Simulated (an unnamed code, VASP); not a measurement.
## RbScPtC6N6 in VASP and in the unnamed code

```
Rb Sc Pt C N
1.0
     0.00000    5.20700    5.20700
     5.20700    0.00000    5.20700
     5.20700    5.20700    0.00000
Rb Sc Pt C N
1 1 1 6 6
Cartesian
  7.8105 7.8105 7.8105
  5.2070 5.2070 5.2070
  0.0000 0.0000 0.0000
  1.9170 5.2070 5.2070
  5.2070 5.2070 1.9170
  5.2070 8.4970 5.2070
  8.4970 5.2070 5.2070
  5.2070 5.2070 8.4970
  5.2070 1.9170 5.2070
  3.0870 5.2070 5.2070
  5.2070 5.2070 3.0870
  5.2070 7.3270 5.2070
  7.3270 5.2070 5.2070
  5.2070 5.2070 7.3270
  5.2070 3.0870 5.2070
```

Alike in both runs: task relaxation of cell and atoms; functional PBE; k mesh 4 × 4 × 4; occupations gaussian, width 0.1 eV; no spin polarisation.

|  | VASP | unnamed code |
| --- | --- | --- |
| version | VASP 6.6.1 | unnamed code |
| potentials or method | VASP PAW PBE potentials, release 64 (Rb_sv, Sc_sv, Pt, C, N), cutoff 600 eV | scalar-relativistic, plane waves, PAW |
| valence electrons in the cell | 84 | 92 |

|  | VASP | unnamed code | unnamed code less VASP |
| --- | --- | --- | --- |
| gap on the k mesh at the Fermi level, each at its own relaxed structure (eV) | none | none | - |
| relaxed volume (Å³/atom) | 21.70 | 21.83 | +0.134 |
| relaxed length of the cell vector where the two differ most in proportion (Å) | 7.721 | 7.737 | +0.0158 |

A gap of «none» marks a metal or a gap that the smearing closes. VASP's potentials hold 84 valence electrons a cell and the unnamed code's 92, so a difference there can come from the potentials and not from the codes.

Neither program's run includes spin-orbit coupling. Noted on VASP's run: the standard files for N, O and F lose accuracy on very short bonds; the volume moved by over 15 %.

How long it took:

|  | VASP | unnamed code |
| --- | --- | --- |
| wall time | not given | 88 s |
| run on | 1 core | 1 thread |
| processor | Intel Xeon 6975P-C (Granite Rapids) | Intel Xeon 6975P-C (Granite Rapids) |
| launch command | `mpirun -np 1 vasp_std > vasp.out` | `dft run input.yaml --threads 1 --pin off --max-ram 2560MiB --backend cpu --events-out ev --progress --plain --runs-dir out` |

Each run was timed once on a host shared with other jobs, which can slow it. The unnamed code's time covers its whole relaxation, of 11 steps. The unnamed code was a development build. These times show the scale of the cost.
